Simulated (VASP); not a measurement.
Here is a VASP 6.6.1 calculation.

Contents of INCAR:

```
PREC = Accurate
ENCUT = 520
EDIFF = 1E-6
ISMEAR = 0
SIGMA = 0.15
LREAL = F
LASPH = T
NELM = 80
ALGO = Normal
ISIF = 2
LWAVE = F
LCHARG = F
GGA = PE
NBANDS = 32
```

The input KPOINTS:

```
regular mesh
0
Gamma
  12 12 12
```

Contents of POSCAR:

```
Zr3S2
1.0
    2.9768096819      1.7186618712      3.2921869848
   -2.9768096819      1.7186618712      3.2921869848
    0.0000000000     -3.4373237423      3.2921869848
Zr S
3 2
Direct
    0.1621066356      0.8378933644      0.5000000000
    0.5000000000      0.1621066356      0.8378933644
    0.8378933644      0.5000000000      0.1621066356
    0.3347765468      0.3347765468      0.3347765468
    0.6652234532      0.6652234532      0.6652234532
```

Potentials or basis: VASP PAW PBE potentials, release 64 (Zr_sv, S).

Command:

```bash
$ cat potpaw_PBE.64/Zr_sv/POTCAR potpaw_PBE.64/S/POTCAR > POTCAR
$ mpirun -np 1 vasp_std > vasp.out
```

Problem. What does it give for the band gap on the k mesh?

Solution. Zero (bands 24 and 25 overlap by 0.24 eV).

Problem. Predict the largest force.

Solution. 0.093 eV/Å.

Problem. Predict the pressure.

Solution. 0.8 GPa.

Stress tensor (GPa, compression positive):
```
-1.90  0.00  0.00
 0.00 -1.90  0.00
 0.00  0.00  6.29
```

Caveat: the stress differs along the axes, from -2 to 6 GPa.

Cost: the PBE single point behind this (5 atoms in its input) needed 4.5 min on one MPI rank of Intel Xeon 6975P-C (Granite Rapids). The host was shared with other jobs.
